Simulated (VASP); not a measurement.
# AgCl (P1) in VASP: a series of runs

Runs on AgCl. Level: PBEsol. Tasks: single point.

Program: VASP 6.6.1. These are calculated values, not measurements. Logs are shortened: lines on timing, memory, paths and dates and some standing lists are left out, and cuts for length are marked.

### Step 1. The cell of the first run

The typed cell holds 2 atoms: a = 3.922 Å, b = 3.922 Å, c = 3.922 Å, α = 60.00°, β = 60.00°, γ = 60.00°.

### Step 2. Single point, PBEsol (one atom moved)

INCAR reads:

```
SYSTEM = AgCl
  ALGO = Normal
  EDIFF = 1E-6
  ENCUT = 520
  GGA = PS
  ISIF = 2
  ISMEAR = 0
  LASPH = .TRUE.
  LCHARG = .TRUE.
  LELF = .TRUE.
  LREAL = .FALSE.
  LVHAR = .TRUE.
  LWAVE = .FALSE.
  NBANDS = 16
  NELM = 100
  PREC = Accurate
  SIGMA = 0.02
```

KPOINTS reads:

```
k-points
0
G
  8 8 8
  0 0 0
```

POSCAR reads:

```
AgCl
1.0
    0.0000000000      2.7731500000      2.7731500000
    2.7731500000      0.0000000000      2.7731500000
    2.7731500000      2.7731500000      0.0000000000
Ag Cl
1 1
Direct
    0.5000000000      0.5000000000      0.5000000000
   -0.0415754647     -0.0186845284     -0.0065431008
```

Potentials or basis: VASP PAW PBE potentials, release 64 (Ag, Cl).

The run is started by

```sh
> cat potpaw_PBE.64/Ag/POTCAR potpaw_PBE.64/Cl/POTCAR > POTCAR
> mpirun -np 1 vasp_std > vasp.out
```

OUTCAR:

```text
SYSTEM = AgCl
   EDIFF = 1E-6
   ENCUT = 520
   GGA = PS
   ISIF = 2
   ISMEAR = 0
   LASPH = .TRUE.
   LREAL = .FALSE.
   NELM = 100
   PREC = Accurate

 ion  position               nearest neighbor table
   1  0.500  0.500  0.500-   2 2.61   2 2.65   2 2.71   2 2.85   2 2.91   2 2.94
   2  0.958  0.981  0.993-   1 2.61   1 2.65   1 2.71   1 2.85   1 2.91   1 2.94

  LATTYP: Found a face centered cubic cell.
 ALAT       =     5.5463000000

  Lattice vectors:

 A1 = (   0.0000000000,   2.7731500000,   2.7731500000)
 A2 = (   2.7731500000,   0.0000000000,   2.7731500000)
 A3 = (   2.7731500000,   2.7731500000,   0.0000000000)

Analysis of symmetry for initial positions (statically):
=====================================================================
 Subroutine PRICEL returns:
 Original cell was already a primitive cell.

 Routine SETGRP: Setting up the symmetry group for a
 face centered cubic supercell.

 Subroutine GETGRP returns: Found  1 space group operations
 (whereof  1 operations were pure point group operations)
 out of a pool of 48 trial point group operations.

The static configuration has the point symmetry C_1 .

Analysis of symmetry for dynamics (positions and initial velocities):
=====================================================================
 Subroutine PRICEL returns:
 Original cell was already a primitive cell.

 Routine SETGRP: Setting up the symmetry group for a
 face centered cubic supercell.

 Subroutine GETGRP returns: Found  1 space group operations
 (whereof  1 operations were pure point group operations)
 out of a pool of 48 trial point group operations.

The dynamic configuration has the point symmetry C_1 .

 Subroutine INISYM returns: Found  1 space group operations
 (whereof  1 operations are pure point group operations),
 and found     1 'primitive' translations

----------------------------------------------------------------------------------------

                                     Primitive cell

  volume of cell :      42.6530

  direct lattice vectors                    reciprocal lattice vectors
     0.000000000  2.773150000  2.773150000    -0.180300380  0.180300380  0.180300380
     2.773150000  0.000000000  2.773150000     0.180300380 -0.180300380  0.180300380
     2.773150000  2.773150000  0.000000000     0.180300380  0.180300380 -0.180300380

  length of vectors
     3.921826340  3.921826340  3.921826340     0.312289420  0.312289420  0.312289420

  position of ions in fractional coordinates (direct lattice)
     0.500000000  0.500000000  0.500000000
     0.958424535  0.981315472  0.993456899

  ion indices of the primitive-cell ions
   primitive index   ion index
                 1           1
                 2           2

----------------------------------------------------------------------------------------

 KPOINTS: k-points

Automatic generation of k-mesh.
 Grid dimensions read from file:
 generate k-points for:    8    8    8

 Generating k-lattice:

  Cartesian coordinates                     Fractional coordinates (reciprocal lattice)
    -0.022537548  0.022537548  0.022537548     0.125000000  0.000000000  0.000000000
     0.022537548 -0.022537548  0.022537548     0.000000000  0.125000000  0.000000000
     0.022537548  0.022537548 -0.022537548     0.000000000  0.000000000  0.125000000

  Length of vectors
     0.039036177  0.039036177  0.039036177

  Shift w.r.t. Gamma in fractional coordinates (k-lattice)
     0.000000000  0.000000000  0.000000000

 Subroutine IBZKPT returns following result:
 ===========================================

 Found    260 irreducible k-points:

 Following reciprocal coordinates:
            Coordinates               Weight
  0.000000  0.000000  0.000000      1.000000
  0.125000  0.000000  0.000000      2.000000
  0.000000  0.125000  0.000000      2.000000
  0.000000  0.000000  0.125000      2.000000
  0.125000  0.125000  0.125000      2.000000
  0.250000  0.000000  0.000000      2.000000
[... 16 lines left out ...]
  0.125000  0.000000  0.250000      2.000000
  0.125000  0.125000 -0.125000      2.000000
 [... further k-points ...]
   k-points           NKPTS =    260   k-points in BZ     NKDIM =    260   number of bands    NBANDS=     16
   number of dos      NEDOS =    301   number of ions     NIONS =      2
   total plane-waves  NPLWV =  27000
   dimension x,y,z NGX =    30 NGY =   30 NGZ =   30
   dimension x,y,z NGXF=    60 NGYF=   60 NGZF=   60
   ions per type =               1   1
   NGX,Y,Z   is equivalent  to a cutoff of  12.72, 12.72, 12.72 a.u.
   NGXF,Y,Z  is equivalent  to a cutoff of  25.43, 25.43, 25.43 a.u.
 SYSTEM =  AgCl
   PREC   = accura    normal or accurate (medium, high low for compatibility)
   ISTART =      0    job   : 0-new  1-cont  2-samecut
   ICHARG =      2    charge: 1-file 2-atom 10-const
   ISPIN  =      1    spin polarized calculation?
   LNONCOLLINEAR =      F non collinear calculations
   LSORBIT =      F    spin-orbit coupling
   LASPH  =      T    aspherical Exc in radial PAW
   ENCUT  =  520.0 eV  38.22 Ry    6.18 a.u.   7.29  7.29  7.29*2*pi/ulx,y,z
   NELM   =    100;   NELMIN=  2; NELMDL= -5     # of ELM steps
   EDIFF  = 0.1E-05   stopping-criterion for ELM
   LREAL  =      F    real-space projection
   EDIFFG = 0.1E-04   stopping-criterion for IOM
   NSW    =      0    number of steps for IOM
   IBRION =     -1    ionic relax: 0-MD 1-quasi-New 2-CG
   NFREE  =      0    steps in history (QN), initial steepest desc. (CG)
   ISIF   =      2    stress and relaxation
   ISYM   =      2    0-nonsym 1-usesym 2-fastsym
   POTIM  = 0.5000    time-step for ionic-motion
   TEBEG  =    0.0;   TEEND  =   0.0 temperature during run
   PSTRESS=    0.0 pullay stress
   NELECT =      18.0000    total number of electrons
   NUPDOWN=      -1.0000    fix difference up-down
   EMIN   =  10.00;   EMAX   =-10.00  energy-range for DOS
   EFERMI =   0.00;   METHOD = LEGACY
   ISMEAR =     0;   SIGMA  =   0.02  broadening in eV -4-tet -1-fermi 0-gaus
   EFERMI_NEDOS =   21; number of points for ismear=-14 and -15
   IALGO  =     38    algorithm
   IMIX   =      4    mixing-type and parameters
     AMIX     =   0.40;   BMIX     =  1.00
     AMIX_MAG =   1.60;   BMIX_MAG =  1.00
  volume/ion in A,a.u.               =      21.33       143.92
  Fermi-wavevector in a.u.,A,eV,Ry     =   1.227955  2.320498 20.515850  1.507872
  Thomas-Fermi vector in A             =   2.362898
   LORBIT       =      0    0 simple, 1 ext, 2 COOP (PROOUT), +10 PAW based schemes
   GGA     = PS    functional components
   LHFCALC =     F    Hartree Fock is set to
   AEXX    =    0.0000 exact exchange contribution
   IVDW    =     0    specifies the selected vdW correction
   LEPSILON=     F    determine dielectric tensor
   LRPA    =     F    only Hartree local field effects (RPA)
 non-spin polarized calculation
 Gauss-broadening in eV      SIGMA  =   0.02
  energy-cutoff  :      520.00
  volume of cell :       42.65
 maximum number of plane-waves:      1174
 NGX is ok and might be reduce to    30

 number of electron      18.0000004 magnetization

 Free energy of the ion-electron system (eV)
  ---------------------------------------------------
  ext. energy  EPLUGINS =         0.00000000
  ---------------------------------------------------
  free energy    TOTEN  =        -6.02045689 eV

  energy without entropy =       -6.02045689  energy(sigma->0) =       -6.02045689

 E-fermi :   3.9242     XC(G=0): -10.2061

 val. band max:        3.7715350688   @ k =   0.5000   0.5000   0.5000
 cond. band min:       4.4636222908   @ k =   0.0000   0.0000   0.0000
 fundamental gap:      0.6920872219
 Fermi energy:         3.9242382790

 k-point     1 :       0.0000    0.0000    0.0000
  band No.  band energies     occupation
      1     -11.4587      2.00000
      2       0.5830      2.00000
      3       0.6981      2.00000
      4       0.8154      2.00000
      5       1.2210      2.00000
      6       1.2429      2.00000
[... 8 lines left out ...]
     15      16.4981      0.00000
     16      16.7797      0.00000

 k-point     2 :       0.1250    0.0000    0.0000
  band No.  band energies     occupation
      1     -11.3981      2.00000
      2       0.1570      2.00000
      3       0.3257      2.00000
      4       0.7015      2.00000
      5       1.2554      2.00000
      6       1.2647      2.00000
[... 8 lines left out ...]
     15      15.7213      0.00000
     16      16.3742      0.00000

 k-point     3 :       0.0000    0.1250    0.0000
  band No.  band energies     occupation
      1     -11.3981      2.00000
      2       0.0978      2.00000
      3       0.4046      2.00000
      4       0.7452      2.00000
      5       1.2230      2.00000
      6       1.2602      2.00000
[... 8 lines left out ...]
     15      15.7296      0.00000
     16      16.4098      0.00000

 k-point     4 :       0.0000    0.0000    0.1250
  band No.  band energies     occupation
      1     -11.3981      2.00000
      2       0.0868      2.00000
      3       0.4234      2.00000
      4       0.7524      2.00000
      5       1.2161      2.00000
      6       1.2545      2.00000
[... 8 lines left out ...]
     15      15.7193      0.00000
     16      16.4175      0.00000

 k-point     5 :       0.1250    0.1250    0.1250
  band No.  band energies     occupation
      1     -11.3982      2.00000
      2       0.2527      2.00000
      3       0.3329      2.00000
      4       0.4763      2.00000
      5       1.2721      2.00000
      6       1.2800      2.00000
[... 8 lines left out ...]
     15      15.7160      0.00000
     16      16.2859      0.00000

 k-point     6 :       0.2500    0.0000    0.0000
  band No.  band energies     occupation
      1     -11.2458      2.00000
      2      -0.6494      2.00000
      3      -0.1286      2.00000
      4       0.0923      2.00000
      5       1.3825      2.00000
      6       1.3896      2.00000
[... 8 lines left out ...]
     15      15.8851      0.00000
     16      16.2979      0.00000

 k-point     7 :       0.0000    0.2500    0.0000
  band No.  band energies     occupation
      1     -11.2456      2.00000
      2      -0.6802      2.00000
      3      -0.0646      2.00000
      4       0.1179      2.00000
      5       1.3591      2.00000
      6       1.3857      2.00000
[... 8 lines left out ...]
     15      15.9085      0.00000
     16      16.3259      0.00000

 k-point     8 :       0.0000    0.0000    0.2500
  band No.  band energies     occupation
      1     -11.2456      2.00000
      2      -0.6868      2.00000
      3      -0.0452      2.00000
      4       0.1182      2.00000
      5       1.3571      2.00000
      6       1.3801      2.00000
[... 8 lines left out ...]
     15      15.9134      0.00000
     16      16.3310      0.00000

 k-point     9 :       0.2500    0.2500    0.2500
  band No.  band energies     occupation
      1     -11.2460      2.00000
      2      -0.5851      2.00000
      3      -0.1508      2.00000
      4      -0.0628      2.00000
      5       1.4003      2.00000
      6       1.4039      2.00000
[... 8 lines left out ...]
     15      15.9286      0.00000
     16      16.1786      0.00000
[... 172 lines left out ...]
 k-point    19 :       0.0000    0.1250    0.1250
  band No.  band energies     occupation
      1     -11.3803      2.00000
      2      -0.0701      2.00000
      3       0.4781      2.00000
      4       0.6937      2.00000
      5       1.2448      2.00000
      6       1.2831      2.00000
[... 8 lines left out ...]
     15      17.1934      0.00000
     16      17.5994      0.00000

 k-point    20 :       0.1250    0.0000    0.1250
  band No.  band energies     occupation
      1     -11.3800      2.00000
      2      -0.1171      2.00000
      3       0.5499      2.00000
      4       0.6807      2.00000
      5       1.2186      2.00000
      6       1.2826      2.00000
[... 8 lines left out ...]
     15      17.2752      0.00000
     16      17.5857      0.00000

 k-point    21 :       0.2500    0.1250    0.0000
  band No.  band energies     occupation
      1     -11.2635      2.00000
      2      -0.6544      2.00000
      3       0.1062      2.00000
      4       0.4358      2.00000
      5       1.2098      2.00000
      6       1.4125      2.00000
[... 8 lines left out ...]
     15      17.0882      0.00000
     16      17.5697      0.00000

 k-point    22 :       0.0000    0.2500    0.1250
  band No.  band energies     occupation
      1     -11.2640      2.00000
      2      -0.6007      2.00000
      3       0.0479      2.00000
      4       0.4840      2.00000
      5       1.1693      2.00000
      6       1.4097      2.00000
[... 8 lines left out ...]
     15      17.0659      0.00000
     16      17.5094      0.00000

 k-point    23 :       0.1250    0.0000    0.2500
  band No.  band energies     occupation
      1     -11.2636      2.00000
      2      -0.6389      2.00000
      3       0.1209      2.00000
      4       0.4606      2.00000
      5       1.1933      2.00000
      6       1.3863      2.00000
[... 8 lines left out ...]
     15      17.0626      0.00000
     16      17.5787      0.00000

 k-point    24 :       0.1250    0.1250   -0.1250
  band No.  band energies     occupation
      1     -11.2633      2.00000
      2      -0.6653      2.00000
      3       0.2519      2.00000
      4       0.3402      2.00000
      5       1.2556      2.00000
      6       1.3827      2.00000
[... 8 lines left out ...]
     15      17.0664      0.00000
     16      17.6505      0.00000

 [... further k-points ...]

------------------------ aborting loop because EDIFF is reached ----------------------------------------

  FORCE on cell =-STRESS in cart. coord.  units (eV):
  Direction    XX          YY          ZZ          XY          YZ          ZX
  --------------------------------------------------------------------------------------
  -------------------------------------------------------------------------------------
  Total       -0.6531090     -0.5065697     -0.3842611     -0.0303641     -0.0803035     -0.0399080
  in kB      -24.5327465    -19.0282866    -14.4340088     -1.1405667     -3.0164412     -1.4990667
  external PRESSURE =     -19.3316806 kB  Pullay stress =       0.0000000 kB

 VOLUME and BASIS-vectors are now :
 -----------------------------------------------------------------------------
  energy-cutoff  :      520.00
  volume of cell :       42.65
      direct lattice vectors                 reciprocal lattice vectors
     0.000000000  2.773150000  2.773150000    -0.180300380  0.180300380  0.180300380
     2.773150000  0.000000000  2.773150000     0.180300380 -0.180300380  0.180300380
     2.773150000  2.773150000  0.000000000     0.180300380  0.180300380 -0.180300380

 POSITION                                       TOTAL-FORCE (eV/Angst)
 -----------------------------------------------------------------------------------
      2.77315      2.77315      2.77315        -0.045735     -0.107549     -0.155835
      5.47634      5.41286      5.37919         0.045735      0.107549      0.155835
 -----------------------------------------------------------------------------------
    total drift:                               -0.000036     -0.000081     -0.000131

  FREE ENERGIE OF THE ION-ELECTRON SYSTEM (eV)
  ---------------------------------------------------
  free  energy   TOTEN  =        -6.0204568914 eV

  energy  without entropy=       -6.0204568914  energy(sigma->0) =       -6.02045689
```

Wall time 2.8 min (1 thread of Intel Xeon Platinum 8259CL at 2.50GHz (Skylake/Cascade Lake), shared host); peak memory 0.3 GiB.

Results:

* Free energy: -6.0205 eV
* Pressure: -1.9 GPa
* Largest force: 0.195 eV/Å
* Band gap on the k mesh: 0.69 eV (least direct gap 2.41 eV)

Forces on the atoms (eV/Å):
```
Ag  -0.046 -0.108 -0.156
Cl   0.046  0.108  0.156
```

Caveat: the cell differs from its parent crystal (one atom moved); semilocal functionals underestimate gaps, and a narrow one can read as zero; the PAW data sets were made with another functional, which shifts forces and pressure a little. A k mesh can miss the band edges.

(Continued in part 2 of 2.)
